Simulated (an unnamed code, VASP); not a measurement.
## Two plane-wave programs on Fe3Co

Contents of INCAR:

```
PREC = Accurate ; ENCUT = 520
EDIFF = 1E-7 ; ISMEAR = 0
SIGMA = 0.1 ; LREAL = F
LASPH = T ; NELM = 150
ALGO = Normal ; ISIF = 2
LWAVE = F ; LCHARG = F
ISPIN = 2 ; MAGMOM = -4 4 4 -3
LORBIT = 11 ; LMAXMIX = 4
GGA = PE ; NBANDS = 28
```

Contents of KPOINTS:

```
Automatic mesh
0
Gamma
  6 6 2
```

The input POSCAR:

```
Fe3Co
1.0
    2.5090205700      0.0000000000      0.0000000000
   -1.2545102900      2.1728755500      0.0000000000
    0.0000000000      0.0000000000      8.1538542200
Fe Co
3 1
Direct
    0.3333333300      0.6666666700      0.7500000000
    0.3333333300      0.6666666700      0.2500000000
    0.6666666700      0.3333333300      0.5000000000
    0.6666666700      0.3333333300      0.0000000000
```

Input for the unnamed code:

```yaml
crystal:
  lattice:
    - [2.50902057, 0.0, 0.0]
    - [-1.25451029, 2.17287555, 0.0]
    - [0.0, 0.0, 8.15385422]
  atoms:
    - { symbol: Fe, position: [0.33333333, 0.66666667, 0.75], spin: -4.0 }
    - { symbol: Fe, position: [0.33333333, 0.66666667, 0.25], spin: 4.0 }
    - { symbol: Fe, position: [0.66666667, 0.33333333, 0.5], spin: 4.0 }
    - { symbol: Co, position: [0.66666667, 0.33333333, 0.0], spin: -3.0 }
basis:
  ecutwfc: 420
kpoints:
  mp_grid: { grid: [6, 6, 2] }
hamiltonian:
  xc: pbe
scf:
  occupations: { method: gaussian, width: 0.1 }
  lower_state_search: "off"
output:
  forces: true
  stress: true
  eigenvalues: true
  populations: true
magnetization:
  spin_polarized: true
```

Alike in both runs: task single point; functional PBE; k mesh 6 × 6 × 2; occupations gaussian, width 0.1 eV; collinear spin.

|  | VASP | unnamed code |
| --- | --- | --- |
| version | VASP 6.6.1 | unnamed code |
| potentials or method | VASP PAW PBE potentials, release 64 (Fe, Co), cutoff 520 eV | scalar-relativistic, plane waves, PAW |
| valence electrons in the cell | 33 | 65 |

VASP gave:

| Property | Result |
| --- | --- |
| gap on the k mesh at the Fermi level (eV) | none |
| pressure (GPa) | -2.5 |
| traceless stress, the component that is largest in VASP (GPa) | 2.46 |
| rms of the force components (eV/Å) | 0.414 |
| net moment per atom (μB) | 0.45 |
| size of the moment on the site where the two differ most (μB) | 1.82 |

Task: Which values does the unnamed code return?

Result: gap on the k mesh at the Fermi level (eV): none; pressure (GPa): -2.9; traceless stress, the component that is largest in VASP (GPa): 2.63; rms of the force components (eV/Å): 0.418; net moment per atom (μB): 0.44; size of the moment on the site where the two differ most (μB): 1.76.

Site moments also hang on the region over which each program counts them. Atom by atom the forces differ by 0.014 eV/Å (rms over components). A gap of «none» marks a metal or a gap that the smearing closes. VASP's potentials hold 33 valence electrons a cell and the unnamed code's 65, so a difference there can come from the potentials and not from the codes.

The k mesh is coarse, so the values compare programs but aren't converged.

Cost of the runs:

|  | unnamed code | VASP |
| --- | --- | --- |
| wall time | 6.1 s | not given |
| run on | 4 threads | 1 core |
| processor | Arm Neoverse V2 | Intel Xeon Platinum 8488C (Sapphire Rapids) |
| launch command | `dft run input.yaml --threads 4 --pin off --max-ram 8192MiB --backend cpu --events-out ev --progress --plain --runs-dir out` | `mpirun -np 1 vasp_std > vasp.out` |

Each run was timed once on a host shared with other jobs, which can slow it. A time includes anything else that the run computed. The unnamed code was a development build. These times show the scale of the cost.
